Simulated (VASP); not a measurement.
# BH7C16 in VASP: further runs

BH7C16 is run at these levels: PBE; tasks: single point.

Program: VASP 6.6.1. These are calculated values, not measurements. Logs are shortened: lines on timing, memory, paths and dates and some standing lists are left out, and cuts for length are marked.

### 1 The cell of the first run

The cell holds a slab with vacuum, 24 atoms: a = 5.049 Å, b = 5.049 Å, c = 16.676 Å, α = 90.00°, β = 90.00°, γ = 60.00°.

### 2 Single point, PBE

INCAR reads:

```
PREC = Accurate
ENCUT = 520
EDIFF = 1E-6
ISMEAR = 0
SIGMA = 0.05
LREAL = Auto
LASPH = True
NELM = 80
ALGO = Normal
ISIF = 2
LWAVE = False
LCHARG = False
GGA = PE
NBANDS = 55
```

KPOINTS reads:

```
Automatic mesh
0
Gamma
  3 3 1
```

POSCAR reads:

```
BH7C16
1.0
    5.0487420000      0.0000000000      0.0000000000
    2.5243710000      4.3723390000      0.0000000000
    0.0000000000      0.0000000000     16.6764260000
H C B
7 16 1
Direct
    0.1666667000      0.1666667000      0.0599649000
    0.6666667000      0.1666667000      0.0599649000
    0.1666667000      0.6666667000      0.0599649000
    0.6666667000      0.6666667000      0.0599649000
    0.9896857477      0.0051514351      0.3469052955
   -0.0144746109      0.5072429804      0.3444940133
    0.3663346952      0.3168404417      0.4178286192
    0.1666667000      0.1666667000      0.1259263000
    0.6666667000      0.1666667000      0.1259263000
    0.1666667000      0.6666667000      0.1259263000
    0.6666667000      0.6666667000      0.1259263000
   -0.1666667000      0.3333333000      0.1568253000
    0.3333333000      0.3333333000      0.1568253000
   -0.1666667000      0.8333333000      0.1568253000
    0.3333333000      0.8333333000      0.1568253000
   -0.1677604416      0.3294236867      0.2497318920
    0.3248340963      0.3375823941      0.2456789584
   -0.1677613415      0.8383376830      0.2497307339
    0.3399755251      0.8300127953      0.2571364812
    0.0049631363     -0.0024826478      0.2803952310
    0.5035869788      0.0128585552      0.2826671540
   -0.0099404212      0.5049721045      0.2781347126
    0.5035852165      0.4835580355      0.2826663782
    0.4672901463      0.2663549127      0.3508344255
```

Potentials or basis: VASP PAW PBE potentials, release 64 (H, C, B).

Launch:

```console
cat potpaw_PBE.64/H/POTCAR potpaw_PBE.64/C/POTCAR potpaw_PBE.64/B/POTCAR > POTCAR
mpirun -np 1 vasp_std > vasp.out
```

OUTCAR:

```text
PREC = Accurate
   ENCUT = 520
   EDIFF = 1E-6
   ISMEAR = 0
   LREAL = Auto
   LASPH = True
   NELM = 80
   ISIF = 2
   GGA = PE

 ion  position               nearest neighbor table
   1  0.167  0.167  0.060-   8 1.10
   2  0.667  0.167  0.060-   9 1.10
   3  0.167  0.667  0.060-  10 1.10
   4  0.667  0.667  0.060-  11 1.10
   5  0.990  0.005  0.347-  20 1.11
   6  0.986  0.507  0.344-  22 1.11
   7  0.366  0.317  0.418-  24 1.20
   8  0.167  0.167  0.126-   1 1.10  13 1.55  12 1.55  15 1.55
   9  0.667  0.167  0.126-   2 1.10  12 1.55  13 1.55  14 1.55
  10  0.167  0.667  0.126-   3 1.10  15 1.55  14 1.55  13 1.55
  11  0.667  0.667  0.126-   4 1.10  14 1.55  15 1.55  12 1.55
  12  0.833  0.333  0.157-   9 1.55   8 1.55  11 1.55  16 1.55
  13  0.333  0.333  0.157-  17 1.48   8 1.55   9 1.55  10 1.55
  14  0.833  0.833  0.157-  11 1.55  10 1.55   9 1.55  18 1.55
  15  0.333  0.833  0.157-  10 1.55  11 1.55   8 1.55  19 1.67
  16  0.832  0.329  0.250-  22 1.53  20 1.54  23 1.54  12 1.55
  17  0.325  0.338  0.246-  13 1.48  21 1.55  23 1.55  22 1.56  24 1.86
  18  0.832  0.838  0.250-  22 1.53  20 1.54  21 1.54  14 1.55
  19  0.340  0.830  0.257-  20 1.52  23 1.57  21 1.57  15 1.67
  20  0.005  0.998  0.280-   5 1.11  19 1.52  18 1.54  16 1.54
  21  0.504  0.013  0.283-  18 1.54  17 1.55  19 1.57  24 1.65
  22  0.990  0.505  0.278-   6 1.11  18 1.53  16 1.53  17 1.56
  23  0.504  0.484  0.283-  16 1.54  17 1.55  19 1.57  24 1.65
  24  0.467  0.266  0.351-   7 1.20  21 1.65  23 1.65  17 1.86

  LATTYP: Found a hexagonal cell.
 ALAT       =     5.0487421480
 C/A-ratio  =     3.3030853055

  Lattice vectors:

 A1 = (  -2.5243710000,  -4.3723390000,   0.0000000000)
 A2 = (   5.0487420000,   0.0000000000,   0.0000000000)
 A3 = (   0.0000000000,   0.0000000000,  16.6764260000)

Analysis of symmetry for initial positions (statically):
=====================================================================
 Subroutine PRICEL returns:
 Original cell was already a primitive cell.

 Routine SETGRP: Setting up the symmetry group for a
 hexagonal supercell.

 Subroutine GETGRP returns: Found  1 space group operations
 (whereof  1 operations were pure point group operations)
 out of a pool of 24 trial point group operations.

The static configuration has the point symmetry C_1 .

Analysis of symmetry for dynamics (positions and initial velocities):
=====================================================================
 Subroutine PRICEL returns:
 Original cell was already a primitive cell.

 Routine SETGRP: Setting up the symmetry group for a
 hexagonal supercell.

 Subroutine GETGRP returns: Found  1 space group operations
 (whereof  1 operations were pure point group operations)
 out of a pool of 24 trial point group operations.

The dynamic configuration has the point symmetry C_1 .

 Subroutine INISYM returns: Found  1 space group operations
 (whereof  1 operations are pure point group operations),
 and found     1 'primitive' translations

----------------------------------------------------------------------------------------

                                     Primitive cell

  volume of cell :     368.1290

  direct lattice vectors                    reciprocal lattice vectors
     5.048742000  0.000000000  0.000000000     0.198069143 -0.114355268  0.000000000
     2.524371000  4.372339000  0.000000000     0.000000000  0.228710537  0.000000000
     0.000000000  0.000000000 16.676426000     0.000000000  0.000000000  0.059964887

  length of vectors
     5.048742000  5.048742148 16.676426000     0.228710544  0.228710537  0.059964887

  position of ions in fractional coordinates (direct lattice)
     0.166666700  0.166666700  0.059964900
     0.666666700  0.166666700  0.059964900
     0.166666700  0.666666700  0.059964900
     0.666666700  0.666666700  0.059964900
     0.989685748  0.005151435  0.346905296
     0.985525389  0.507242980  0.344494013
[... 16 lines left out ...]
     0.503585216  0.483558036  0.282666378
     0.467290146  0.266354913  0.350834425

  ion indices of the primitive-cell ions
   primitive index   ion index
                 1           1
                 2           2
                 3           3
                 4           4
                 5           5
                 6           6
[... 16 lines left out ...]
                23          23
                24          24

----------------------------------------------------------------------------------------

 KPOINTS: Automatic mesh

Automatic generation of k-mesh.
 Grid dimensions read from file:
 generate k-points for:    3    3    1

 Generating k-lattice:

  Cartesian coordinates                     Fractional coordinates (reciprocal lattice)
     0.066023048 -0.038118423  0.000000000     0.333333333 -0.000000000  0.000000000
     0.000000000  0.076236846  0.000000000     0.000000000  0.333333333  0.000000000
     0.000000000  0.000000000  0.059964887     0.000000000  0.000000000  1.000000000

  Length of vectors
     0.076236848  0.076236846  0.059964887

  Shift w.r.t. Gamma in fractional coordinates (k-lattice)
     0.000000000  0.000000000  0.000000000

 Subroutine IBZKPT returns following result:
 ===========================================

 Found      5 irreducible k-points:

 Following reciprocal coordinates:
            Coordinates               Weight
  0.000000  0.000000  0.000000      1.000000
  0.333333  0.000000  0.000000      2.000000
  0.333333  0.333333  0.000000      2.000000
  0.000000  0.333333  0.000000      2.000000
 -0.333333  0.333333  0.000000      2.000000
   k-points           NKPTS =      5   k-points in BZ     NKDIM =      5   number of bands    NBANDS=     55
   number of dos      NEDOS =    301   number of ions     NIONS =     24
   total plane-waves  NPLWV = 201600
   dimension x,y,z NGX =    40 NGY =   40 NGZ =  126
   dimension x,y,z NGXF=    80 NGYF=   80 NGZF=  252
   ions per type =               7  16   1
   NGX,Y,Z   is equivalent  to a cutoff of  13.17, 13.17, 12.56 a.u.
   NGXF,Y,Z  is equivalent  to a cutoff of  26.34, 26.34, 25.12 a.u.
 SYSTEM =  unknown system
   PREC   = accura    normal or accurate (medium, high low for compatibility)
   ISTART =      0    job   : 0-new  1-cont  2-samecut
   ICHARG =      2    charge: 1-file 2-atom 10-const
   ISPIN  =      1    spin polarized calculation?
   LNONCOLLINEAR =      F non collinear calculations
   LSORBIT =      F    spin-orbit coupling
   LASPH  =      T    aspherical Exc in radial PAW
   ENCUT  =  520.0 eV  38.22 Ry    6.18 a.u.   9.39  9.39 31.01*2*pi/ulx,y,z
   NELM   =     80;   NELMIN=  2; NELMDL= -5     # of ELM steps
   EDIFF  = 0.1E-05   stopping-criterion for ELM
   LREAL  =      T    real-space projection
   EDIFFG = 0.1E-04   stopping-criterion for IOM
   NSW    =      0    number of steps for IOM
   IBRION =     -1    ionic relax: 0-MD 1-quasi-New 2-CG
   NFREE  =      0    steps in history (QN), initial steepest desc. (CG)
   ISIF   =      2    stress and relaxation
   ISYM   =      2    0-nonsym 1-usesym 2-fastsym
   POTIM  = 0.5000    time-step for ionic-motion
   TEBEG  =    0.0;   TEEND  =   0.0 temperature during run
   PSTRESS=    0.0 pullay stress
   NELECT =      74.0000    total number of electrons
   NUPDOWN=      -1.0000    fix difference up-down
   EMIN   =  10.00;   EMAX   =-10.00  energy-range for DOS
   EFERMI =   0.00;   METHOD = LEGACY
   ISMEAR =     0;   SIGMA  =   0.05  broadening in eV -4-tet -1-fermi 0-gaus
   EFERMI_NEDOS =   21; number of points for ismear=-14 and -15
   IALGO  =     38    algorithm
   IMIX   =      4    mixing-type and parameters
     AMIX     =   0.40;   BMIX     =  1.00
     AMIX_MAG =   1.60;   BMIX_MAG =  1.00
  volume/ion in A,a.u.               =      15.34       103.51
  Fermi-wavevector in a.u.,A,eV,Ry     =   0.959000  1.812248 12.513027  0.919682
  Thomas-Fermi vector in A             =   2.088158
   LORBIT       =      0    0 simple, 1 ext, 2 COOP (PROOUT), +10 PAW based schemes
   GGA     = PE    functional components
   LHFCALC =     F    Hartree Fock is set to
   AEXX    =    0.0000 exact exchange contribution
   IVDW    =     0    specifies the selected vdW correction
   LEPSILON=     F    determine dielectric tensor
   LRPA    =     F    only Hartree local field effects (RPA)
 non-spin polarized calculation
 Gauss-broadening in eV      SIGMA  =   0.05
  energy-cutoff  :      520.00
  volume of cell :      368.13
 maximum number of plane-waves:      9916
 NGX is ok and might be reduce to    40

 number of electron      74.0000002 magnetization

 Free energy of the ion-electron system (eV)
  ---------------------------------------------------
  ext. energy  EPLUGINS =         0.00000000
  ---------------------------------------------------
  free energy    TOTEN  =      -174.83730491 eV

  energy without entropy =     -174.83730491  energy(sigma->0) =     -174.83730491

 E-fermi :  -0.2936     XC(G=0):  -5.1259

 val. band max:       -0.5630932938   @ k =   0.0000   0.0000   0.0000
 cond. band min:       1.9801810998   @ k =   0.0000   0.0000   0.0000
 fundamental gap:      2.5432743936
 Fermi energy:        -0.2936474524

 k-point     1 :       0.0000    0.0000    0.0000
  band No.  band energies     occupation
      1     -20.3524      2.00000
      2     -17.8598      2.00000
      3     -15.5869      2.00000
      4     -14.9958      2.00000
      5     -14.6939      2.00000
      6     -14.1752      2.00000
[... 41 lines left out ...]
     48       6.3075      0.00000
     49       6.7140      0.00000

 k-point     2 :       0.3333    0.0000    0.0000
  band No.  band energies     occupation
      1     -19.6885      2.00000
      2     -17.7703      2.00000
      3     -17.2145      2.00000
      4     -15.8424      2.00000
      5     -15.6721      2.00000
      6     -15.2419      2.00000
[... 41 lines left out ...]
     48       6.7809      0.00000
     49       6.7875      0.00000

 k-point     3 :       0.3333    0.3333    0.0000
  band No.  band energies     occupation
      1     -19.7053      2.00000
      2     -17.7326      2.00000
      3     -17.1672      2.00000
      4     -15.9831      2.00000
      5     -15.6076      2.00000
      6     -15.2235      2.00000
[... 41 lines left out ...]
     48       6.5612      0.00000
     49       6.9722      0.00000

 k-point     4 :       0.0000    0.3333    0.0000
  band No.  band energies     occupation
      1     -19.7053      2.00000
      2     -17.7326      2.00000
      3     -17.1672      2.00000
      4     -15.9831      2.00000
      5     -15.6076      2.00000
      6     -15.2235      2.00000
[... 41 lines left out ...]
     48       6.5612      0.00000
     49       6.9722      0.00000

 k-point     5 :      -0.3333    0.3333    0.0000
  band No.  band energies     occupation
      1     -18.7328      2.00000
      2     -18.3300      2.00000
      3     -17.9600      2.00000
      4     -16.2672      2.00000
      5     -15.8434      2.00000
      6     -15.5677      2.00000
[... 41 lines left out ...]
     48       6.8093      0.00000
     49       7.0132      0.00000
 [bands above 49 left out]

------------------------ aborting loop because EDIFF is reached ----------------------------------------

  FORCE on cell =-STRESS in cart. coord.  units (eV):
  Direction    XX          YY          ZZ          XY          YZ          ZX
  --------------------------------------------------------------------------------------
  -------------------------------------------------------------------------------------
  Total        1.5864148     -2.2926087     -0.9563320     -3.3592413     -0.0034510      0.0056148
  in kB        6.9044224     -9.9779318     -4.1621650    -14.6201490     -0.0150196      0.0244368
  external PRESSURE =      -2.4118914 kB  Pullay stress =       0.0000000 kB

 VOLUME and BASIS-vectors are now :
 -----------------------------------------------------------------------------
  energy-cutoff  :      520.00
  volume of cell :      368.13
      direct lattice vectors                 reciprocal lattice vectors
     5.048742000  0.000000000  0.000000000     0.198069143 -0.114355268  0.000000000
     2.524371000  4.372339000  0.000000000     0.000000000  0.228710537  0.000000000
     0.000000000  0.000000000 16.676426000     0.000000000  0.000000000  0.059964887

 POSITION                                       TOTAL-FORCE (eV/Angst)
 -----------------------------------------------------------------------------------
      1.26219      0.72872      1.00000        -0.010312     -0.042908     -0.228779
      3.78656      0.72872      1.00000        -0.041569      0.024001     -0.180611
      2.52437      2.91489      1.00000         0.032000      0.030380     -0.228764
      5.04874      2.91489      1.00000         0.019228     -0.011105     -0.227706
      5.00967      0.02252      5.78514        -0.001283      0.000813      0.028906
      6.25613      2.21784      5.74493        -0.002057      0.001127      0.026815
[... 16 lines left out ...]
      3.76315      2.11428      4.71386         0.008185      0.012485      0.017794
      3.03161      1.16459      5.85066        -0.001174      0.000978      0.015566
 -----------------------------------------------------------------------------------
    total drift:                                0.007546     -0.004307     -0.049602

  FREE ENERGIE OF THE ION-ELECTRON SYSTEM (eV)
  ---------------------------------------------------
  free  energy   TOTEN  =      -174.8373049112 eV

  energy  without entropy=     -174.8373049112  energy(sigma->0) =     -174.83730491
```

It took 12 min on 1 thread of Intel Xeon 8259CL, shared host; peak memory 0.47 GiB.

Results:

```yaml
Free_energy: -174.8373 eV
Largest_force: 2.432 eV/Å
Band_gap_on_the_k_mesh: 2.54 eV
```

Forces in eV/Å, atoms in the order of the input:
```
H   -0.010 -0.043 -0.229
H   -0.042  0.024 -0.181
H    0.032  0.030 -0.229
H    0.019 -0.011 -0.228
H   -0.001  0.001  0.029
H   -0.002  0.001  0.027
H   -0.001  0.001  0.009
C   -0.065 -0.108  1.181
C    0.068 -0.039  1.029
C    0.061  0.110  1.181
C   -0.082  0.047  1.265
C   -0.146 -0.124 -0.904
C   -0.336  0.194 -2.401
C    0.035  0.189 -0.905
C    0.462 -0.267  0.285
C    0.001  0.005  0.002
C   -0.006  0.004  0.003
C   -0.004 -0.003  0.003
C    0.010 -0.006 -0.002
C    0.000  0.000  0.007
C   -0.007 -0.014  0.017
C    0.008 -0.005  0.007
C    0.008  0.012  0.018
B   -0.001  0.001  0.016
```

Levels at points of the mesh, in eV from the valence-band top:
| k point | band 34 | band 35 | band 36 | band 37 | band 38 | band 39 | band 40 | band 41 |
| --- | --- | --- | --- | --- | --- | --- | --- | --- |
| (0.00, 0.00, 0.00) | -1.36 | -0.97 | -0.09 | 0.00 | 2.54 | 3.32 | 4.06 | 4.99 |

Caveat: the k points lie up to 0.48 Å⁻¹ apart; there is no dipole correction, which matters where the two faces differ.

### 3 Single point, PBE

INCAR reads:

```
PREC = Accurate
ENCUT = 520
EDIFF = 1E-6
ISMEAR = 0
SIGMA = 0.05
LREAL = Auto
LASPH = T
NELM = 100
ALGO = Normal
ISIF = 2
LWAVE = F
LCHARG = T
GGA = PE
LELF = T
LVHAR = T
NBANDS = 55
```

KPOINTS reads:

```
regular mesh
0
Gamma
  3 3 1
```

POSCAR reads:

```
BH7C16
1.0
    5.0487420000      0.0000000000      0.0000000000
    2.5243710000      4.3723390000      0.0000000000
    0.0000000000      0.0000000000     16.6764260000
H C B
7 16 1
Direct
    0.1666666800      0.1666666700      0.0599648900
    0.6666667300      0.1666666700      0.0599648900
    0.1666666900      0.6666667000      0.0599648900
    0.6666667300      0.6666667000      0.0599648900
    1.5052565149      0.0052287178      0.3469114326
    1.0071999952      0.5071106726      0.3444900661
    0.8169263894      0.3167795007      0.4178330314
    0.1666666800      0.1666666700      0.1259262600
    0.6666667300      0.1666666700      0.1259262600
    0.1666666900      0.6666667000      0.1259262600
    0.6666667300      0.6666667000      0.1259262600
   -0.1666666700      0.3333333500      0.1568252800
    0.3333333700      0.3333333500      0.1568252800
   -0.1666666600      0.8333333700      0.1568252800
    0.3333333800      0.8333333700      0.1568252800
   -0.1623961262      0.3376245374      0.2457032753
    0.3382913737      0.3294098597      0.2497159680
   -0.1705827313      0.8382864535      0.2497163148
    0.3299823766      0.8299711253      0.2571681250
   -0.0164800104      0.0128828745      0.2826712128
    0.4975027576     -0.0025164189      0.2803737784
    0.0048813570      0.5048865458      0.2781570143
    0.5128972057      0.4835067104      0.2826723452
    0.7662343515      0.2662037733      0.3508742510
```

Potentials or basis: VASP PAW PBE potentials, release 64 (H, C, B).

Launch:

```console
cat potpaw_PBE.64/H/POTCAR potpaw_PBE.64/C/POTCAR potpaw_PBE.64/B/POTCAR > POTCAR
mpirun -np 1 vasp_std > vasp.out
```

Run time: 11 min. Hardware: 1 thread of Intel Xeon 8259CL, shared host; peak memory 0.46 GiB.

It converged, with:

```
Free energy            : -174.8373 eV
Largest force          : 2.423 eV/Å
Band gap on the k mesh : 2.54 eV
```

Forces in eV/Å, atoms in the order of the input:
```
H    0.010 -0.043 -0.229
H    0.042  0.024 -0.180
H   -0.019 -0.011 -0.228
H   -0.032  0.030 -0.229
H   -0.001 -0.001  0.017
H    0.003  0.003  0.037
H   -0.002  0.000  0.011
C    0.064 -0.108  1.181
C   -0.067 -0.038  1.031
C    0.082  0.048  1.264
C   -0.062  0.110  1.181
C    0.337  0.195 -2.392
C    0.143 -0.123 -0.907
C   -0.035  0.185 -0.907
C   -0.464 -0.268  0.286
C   -0.009 -0.008 -0.011
C    0.002  0.004  0.013
C    0.005  0.000  0.013
C   -0.006 -0.003 -0.010
C    0.001 -0.024  0.021
C    0.006  0.005  0.025
C    0.016  0.007 -0.017
C   -0.022  0.013  0.021
B    0.007  0.003  0.008
```

Levels at points of the mesh, in eV from the valence-band top:
```csv
k point,band 35,band 36,band 37,band 38,band 39,band 40
"(0.00, 0.00, 0.00)",-0.97,-0.09,0.00,2.54,3.32,4.06
```

Caveat: the k points lie up to 0.48 Å⁻¹ apart; there is no dipole correction, which matters where the two faces differ.

[end of part 1 of 2]
